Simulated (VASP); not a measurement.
# Li2O (Fm-3m) in VASP: further runs

Runs on Li2O. Level: PBE. Tasks: single point.

Everything below comes from runs of VASP 6.6.1. Logs are shortened: lines on timing, memory, paths and dates and some standing lists are left out, and cuts for length are marked.

## Step 1: The cell of the first run

Symmetry: Fm-3m, No. 225, cubic system. The conventional cell has a = 4.626 Å, b = 4.626 Å, c = 4.626 Å, α = 90.00°, β = 90.00°, γ = 90.00°. Li (site symmetry -43m) has 4 O at 2.00 Å and 6 Li at 2.31 Å within 2.7 Å. O (site symmetry m-3m) has 8 Li at 2.00 Å within 2.7 Å.

## Step 2: Single point, PBE

INCAR reads:

```
SYSTEM = Li2O
ALGO     = Normal         ! electronic algorithm
EDIFF    = 1E-6           ! SCF threshold, eV
ENCUT    = 750            ! plane-wave cutoff, eV
GGA      = PE             ! functional
GGA_COMPAT= .FALSE.      
ISIF     = 2              ! what is computed and relaxed
ISMEAR   = -1             ! smearing method
LASPH    = .TRUE.         ! aspherical terms in the spheres
LCHARG   = .TRUE.         ! write CHGCAR
LELF     = .TRUE.         ! ELF
LREAL    = .FALSE.        ! projectors in reciprocal space
LVHAR    = .TRUE.       
LWAVE    = .FALSE.        ! write WAVECAR
NBANDS   = 13             ! bands
NELM     = 120            ! most SCF steps
PREC     = Accurate       ! precision mode
SIGMA    = 0.02           ! smearing width, eV
```

KPOINTS reads:

```
k-points
0
G
  8 8 8
  0 0 0
```

POSCAR reads:

```
Li2O
1.0
   -0.0000013588      2.3130237102      2.3130163895
    2.3130241379     -0.0000013568      2.3130163875
    2.3130214247      2.3130209950      0.0000013565
Li O
2 1
Direct
    0.2593455714      0.2784056083      0.2253855959
    0.7593455132      0.7784055321      0.7253858932
    0.0093455955      0.0284057197     -0.0246142791
```

Potentials or basis: VASP PAW PBE potentials, release 64 (Li_sv, O).

The run is started by

```sh
> cat potpaw_PBE.64/Li_sv/POTCAR potpaw_PBE.64/O/POTCAR > POTCAR
> mpirun -np 1 vasp_std > vasp.out
```

OUTCAR:

```text
SYSTEM = Li2O
   EDIFF = 1E-6
   ENCUT = 750
   GGA = PE
   ISIF = 2
   ISMEAR = -1
   LASPH = .TRUE.
   LREAL = .FALSE.
   NELM = 120
   PREC = Accurate

 ion  position               nearest neighbor table
   1  0.259  0.278  0.225-   3 2.00   3 2.00   3 2.00   3 2.00   2 2.31   2 2.31   2 2.31   2 2.31
                             2 2.31   2 2.31
   2  0.759  0.778  0.725-   3 2.00   3 2.00   3 2.00   3 2.00   1 2.31   1 2.31   1 2.31   1 2.31
                             1 2.31   1 2.31
   3  0.009  0.028  0.975-   1 2.00   2 2.00   1 2.00   2 2.00   2 2.00   2 2.00   1 2.00   1 2.00

  LATTYP: Found a face centered cubic cell.
 ALAT       =     4.6260405254

  Lattice vectors:

 A1 = (  -0.0000013588,   2.3130237102,   2.3130163895)
 A2 = (   2.3130241379,  -0.0000013568,   2.3130163875)
 A3 = (   2.3130214247,   2.3130209950,   0.0000013565)

Analysis of symmetry for initial positions (statically):
=====================================================================
 Subroutine PRICEL returns:
 Original cell was already a primitive cell.

 Routine SETGRP: Setting up the symmetry group for a
 face centered cubic supercell.

 Subroutine GETGRP returns: Found 48 space group operations
 (whereof  1 operations were pure point group operations)
 out of a pool of 48 trial point group operations.

The static configuration has the point symmetry C_1 .
 The point group associated with its full space group is O_h .

Analysis of symmetry for dynamics (positions and initial velocities):
=====================================================================
 Subroutine PRICEL returns:
 Original cell was already a primitive cell.

 Routine SETGRP: Setting up the symmetry group for a
 face centered cubic supercell.

 Subroutine GETGRP returns: Found 48 space group operations
 (whereof  1 operations were pure point group operations)
 out of a pool of 48 trial point group operations.

The dynamic configuration has the point symmetry C_1 .
 The point group associated with its full space group is O_h .

 Subroutine INISYM returns: Found 48 space group operations
 (whereof  1 operations are pure point group operations),
 and found     1 'primitive' translations

----------------------------------------------------------------------------------------

                                     Primitive cell

  volume of cell :      24.7496

  direct lattice vectors                    reciprocal lattice vectors
    -0.000001359  2.313023710  2.313016389    -0.216167157  0.216167071  0.216168008
     2.313024138 -0.000001357  2.313016387     0.216167031 -0.216167198  0.216168009
     2.313021425  2.313020995  0.000001357     0.216167538  0.216167578 -0.216168135

  length of vectors
     3.271104325  3.271104626  3.271105965     0.374412941  0.374412941  0.374413527

[... 93 lines left out ...]
   NELECT =      12.0000    total number of electrons
   NUPDOWN=      -1.0000    fix difference up-down
   EMIN   =  10.00;   EMAX   =-10.00  energy-range for DOS
   EFERMI =   0.00;   METHOD = LEGACY
   ISMEAR =    -1;   SIGMA  =   0.02  broadening in eV -4-tet -1-fermi 0-gaus
   EFERMI_NEDOS =   21; number of points for ismear=-14 and -15
   IALGO  =     38    algorithm
   IMIX   =      4    mixing-type and parameters
     AMIX     =   0.40;   BMIX     =  1.00
     AMIX_MAG =   1.60;   BMIX_MAG =  1.00
  volume/ion in A,a.u.               =       8.25        55.67
  Fermi-wavevector in a.u.,A,eV,Ry     =   1.286113  2.430401 22.505208  1.654086
  Thomas-Fermi vector in A             =   2.418207
   LORBIT       =      0    0 simple, 1 ext, 2 COOP (PROOUT), +10 PAW based schemes
   GGA     = PE    functional components
   LHFCALC =     F    Hartree Fock is set to
   AEXX    =    0.0000 exact exchange contribution
   IVDW    =     0    specifies the selected vdW correction
   LEPSILON=     F    determine dielectric tensor
   LRPA    =     F    only Hartree local field effects (RPA)
 non-spin polarized calculation
  energy-cutoff  :      750.00
  volume of cell :       24.75
 maximum number of plane-waves:      1174
 NGX is ok and might be reduce to    30
   NGX = 15   NGY = 15   NGZ = 15

 number of electron      12.0000002 magnetization

 Free energy of the ion-electron system (eV)
  ---------------------------------------------------
  ext. energy  EPLUGINS =         0.00000000
  ---------------------------------------------------
  free energy    TOTEN  =       -14.35626417 eV

  energy without entropy =      -14.35626417  energy(sigma->0) =      -14.35626417

 E-fermi :   1.8964     XC(G=0):  -9.7346

 val. band max:        1.3114542937   @ k =   0.0000   0.0000   0.0000
 cond. band min:       6.2820571012   @ k =   0.5000   0.5000   0.0000
 fundamental gap:      4.9706028075
 Fermi energy:         1.8964499465

 k-point     1 :       0.0000    0.0000    0.0000
  band No.  band energies     occupation
      1     -41.6797      2.00000
      2     -41.3544      2.00000
      3     -14.1303      2.00000
      4       1.3114      2.00000
      5       1.3114      2.00000
      6       1.3115      2.00000
      7       6.5470      0.00000
      8      13.2247      0.00000
      9      13.2247      0.00000
     10      13.2248      0.00000
     11      20.2679      0.00000
     12      20.2679      0.00000
     13      20.2680      0.00000
[... 354 lines left out ...]
  band No.  band energies     occupation
      1     -41.5022      2.00000
      2     -41.5017      2.00000
      3     -13.8747      2.00000
      4      -1.1363      2.00000
      5       0.3109      2.00000
      6       0.5091      2.00000
      7       9.2471      0.00000
      8      11.5258      0.00000
      9      14.3374      0.00000
     10      14.6819      0.00000
     11      18.7951      0.00000
     12      19.1656      0.00000
     13      24.2442      0.00000

 [... further k-points ...]
[... 5 lines left out ...]
  --------------------------------------------------------------------------------------
  -------------------------------------------------------------------------------------
  Total       -0.0512290     -0.0512290     -0.0512287      0.0000001     -0.0000000     -0.0000000
  in kB       -3.3163340     -3.3163328     -3.3163118      0.0000058     -0.0000019     -0.0000019
  external PRESSURE =      -3.3163262 kB  Pullay stress =       0.0000000 kB

 VOLUME and BASIS-vectors are now :
 -----------------------------------------------------------------------------
  energy-cutoff  :      750.00
  volume of cell :       24.75
      direct lattice vectors                 reciprocal lattice vectors
    -0.000001359  2.313023710  2.313016389    -0.216167157  0.216167071  0.216168008
     2.313024138 -0.000001357  2.313016387     0.216167031 -0.216167198  0.216168009
     2.313021425  2.313020995  0.000001357     0.216167538  0.216167578 -0.216168135

 POSITION                                       TOTAL-FORCE (eV/Angst)
 -----------------------------------------------------------------------------------
      1.16528      1.12119      1.24383        -0.000000     -0.000000     -0.000000
      3.47830      3.43422      3.55684         0.000000      0.000000      0.000000
      2.32179      2.27770      0.08732        -0.000000     -0.000000      0.000000
 -----------------------------------------------------------------------------------
    total drift:                                0.000248      0.000056      0.000402

  FREE ENERGIE OF THE ION-ELECTRON SYSTEM (eV)
  ---------------------------------------------------
  free  energy   TOTEN  =       -14.3562641692 eV

  energy  without entropy=      -14.3562641692  energy(sigma->0) =      -14.35626417
```

OSZICAR:

```text
N       E                     dE             d eps       ncg     rms          rms(c)
DAV:   1     0.560853322290E+02    0.56085E+02   -0.69293E+03   754   0.127E+03
DAV:   2    -0.101073099157E+02   -0.66193E+02   -0.62998E+02   904   0.265E+02
DAV:   3    -0.160275690146E+02   -0.59203E+01   -0.58633E+01  1427   0.563E+01
DAV:   4    -0.161294787228E+02   -0.10191E+00   -0.10188E+00   868   0.763E+00
DAV:   5    -0.161299753766E+02   -0.49665E-03   -0.49665E-03  1049   0.537E-01    0.747E+00
DAV:   6    -0.143929396571E+02    0.17370E+01   -0.83949E+00   794   0.153E+01    0.285E+00
DAV:   7    -0.143590571063E+02    0.33883E-01   -0.19290E-01   932   0.304E+00    0.150E+00
DAV:   8    -0.143579382215E+02    0.11189E-02   -0.68985E-02   927   0.259E+00    0.445E-01
DAV:   9    -0.143558762324E+02    0.20620E-02   -0.59183E-03   927   0.649E-01    0.136E-01
DAV:  10    -0.143562889588E+02   -0.41273E-03   -0.92304E-04   884   0.233E-01    0.566E-02
DAV:  11    -0.143562624317E+02    0.26527E-04   -0.48577E-05  1021   0.751E-02    0.136E-02
DAV:  12    -0.143562644979E+02   -0.20663E-05   -0.63110E-06   901   0.248E-02    0.631E-03
DAV:  13    -0.143562641692E+02    0.32874E-06   -0.24849E-06   944   0.136E-02
   1 F= -.14356264E+02 E0= -.14356264E+02  d E =-.173922E-14
```

stdout:

```text
POSCAR found type information on POSCAR LiO
 POSCAR found :  2 types and       3 ions
 scaLAPACK will be used
 LDA part: xc-table for (Slater+PW92), standard interpolation
 POSCAR, INCAR and KPOINTS ok, starting setup
 FFT: planning ... GRIDC
 FFT: planning ... GRID_SOFT
 FFT: planning ... GRID
 WAVECAR not read
 entering main loop
```

Wall time 34 s (1 thread of Intel Xeon 8259CL, shared host); peak memory 0.16 GiB.

Results:

```
Free energy            : -14.3563 eV
Pressure               : -0.3 GPa
Band gap on the k mesh : 4.97 eV, indirect (least direct gap 5.24 eV)
```

Levels at points of the mesh, in eV from the valence-band top:
```
           k point  band 2  band 3  band 4  band 5  band 6  band 7  band 8  band 9  band 10  band 11
(0.00, 0.00, 0.00)  -42.67  -15.44    0.00    0.00    0.00    5.24   11.91   11.91    11.91    18.96
(0.50, 0.00, 0.00)  -42.82  -15.22   -2.76   -0.44   -0.44    9.18    9.77   12.04    12.04    17.79
(0.50, 0.50, 0.00)  -42.76  -15.17   -1.60   -1.37   -1.37    4.97   13.50   13.50    14.66    15.69
```

## Step 3: Single point, PBE

INCAR reads:

```
SYSTEM = Li2O
  PREC = Accurate
  ENCUT = 750
  EDIFF = 1E-6
  ISMEAR = -1
  SIGMA = 0.02
  LREAL = .FALSE.
  LASPH = .TRUE.
  NELM = 120
  ALGO = Normal
  ISIF = 2
  LWAVE = .FALSE.
  LCHARG = .FALSE.
  GGA = PE
  NBANDS = 13
  GGA_COMPAT = .FALSE.
```

KPOINTS reads:

```
regular mesh
0
G
  8 8 8
  0 0 0
```

POSCAR reads:

```
Li2O
1.0
   -0.0000010939      2.3130229901      2.3130174382
    2.3130232927     -0.0000010734      2.3130174178
    2.3130196022      2.3130192792      0.0000026171
Li O
2 1
Direct
    0.2593455727      0.2784056137      0.2253856748
    0.7593455126      0.7784055278      0.7253858170
    0.0093455947      0.0284057186     -0.0246142818
```

Potentials or basis: VASP PAW PBE potentials, release 64 (Li_sv, O).

The run is started by

```sh
> cat potpaw_PBE.64/Li_sv/POTCAR potpaw_PBE.64/O/POTCAR > POTCAR
> mpirun -np 1 vasp_std > vasp.out
```

It took 32 s on 1 thread of Intel Xeon 8259CL, shared host; peak memory 0.16 GiB.

Results (log left out):

| Property | Result |
| --- | --- |
| Free energy | -14.3563 eV |
| Pressure | -0.3 GPa |
| Band gap on the k mesh | 4.97 eV, indirect (least direct gap 5.24 eV) |

Levels at points of the mesh, in eV from the valence-band top:
```csv
k point,band 2,band 3,band 4,band 5,band 6,band 7,band 8,band 9,band 10,band 11
"(0.00, 0.00, 0.00)",-42.67,-15.44,0.00,0.00,0.00,5.24,11.91,11.91,11.91,18.96
"(0.50, 0.00, 0.00)",-42.82,-15.22,-2.76,-0.44,-0.44,9.18,9.77,12.04,12.04,17.79
"(0.50, 0.50, 0.00)",-42.76,-15.17,-1.60,-1.37,-1.37,4.97,13.50,13.50,14.66,15.69
```

A k mesh can miss the band edges. As with any semilocal functional, this PBE gap is likely too small.

## Step 4: Single point, PBE

INCAR reads:

```
PREC     = Accurate       # precision mode
ENCUT    = 750            # plane-wave cutoff, eV
EDIFF    = 1E-6           # SCF threshold, eV
ISMEAR   = -1             # smearing method
SIGMA    = 0.02           # smearing width, eV
LREAL    = False          # projectors in reciprocal space
LASPH    = True           # aspherical terms in the spheres
NELM     = 120            # most SCF steps
ALGO     = Normal         # electronic algorithm
ISIF     = 2              # what is computed and relaxed
LWAVE    = False          # write WAVECAR
LCHARG   = True           # write CHGCAR
GGA      = PE             # functional
LELF     = True           # ELF
LVHAR    = True         
NBANDS   = 13             # bands
GGA_COMPAT= False
```

KPOINTS reads:

```
Automatic mesh
0
Gamma
  8 8 8
```

POSCAR reads:

```
Li2O
1.0
   -0.0000122484      2.3121460857      2.3121371318
    2.3121468077     -0.0000123055      2.3121371889
    2.3121175625      2.3121168976      0.0000169397
Li O
2 1
Direct
    0.2593458315      0.2784063202      0.2253851010
    0.7593461247      0.7784066060      0.7253864911
    0.0093447238      0.0284039338     -0.0246143822
```

The run is started by

```sh
> cat potpaw_PBE.64/Li_sv/POTCAR potpaw_PBE.64/O/POTCAR > POTCAR
> mpirun -np 1 vasp_std > vasp.out
```

Run time: 38 s. Hardware: 1 thread of Intel Xeon 8259CL, shared host; peak memory 0.16 GiB.

It converged, with:

- Free energy: -14.3562 eV
- Pressure: -0.2 GPa
- Band gap on the k mesh: 4.97 eV, indirect (least direct gap 5.24 eV)

Levels at points of the mesh, in eV from the valence-band top:
| k point | band 2 | band 3 | band 4 | band 5 | band 6 | band 7 | band 8 | band 9 | band 10 | band 11 |
| --- | --- | --- | --- | --- | --- | --- | --- | --- | --- | --- |
| (0.00, 0.00, 0.00) | -42.66 | -15.44 | 0.00 | 0.00 | 0.00 | 5.24 | 11.92 | 11.92 | 11.92 | 18.97 |
| (0.50, 0.00, 0.00) | -42.81 | -15.22 | -2.76 | -0.44 | -0.44 | 9.19 | 9.78 | 12.05 | 12.05 | 17.80 |
| (0.50, 0.50, 0.00) | -42.75 | -15.17 | -1.60 | -1.38 | -1.38 | 4.97 | 13.51 | 13.51 | 14.67 | 15.70 |
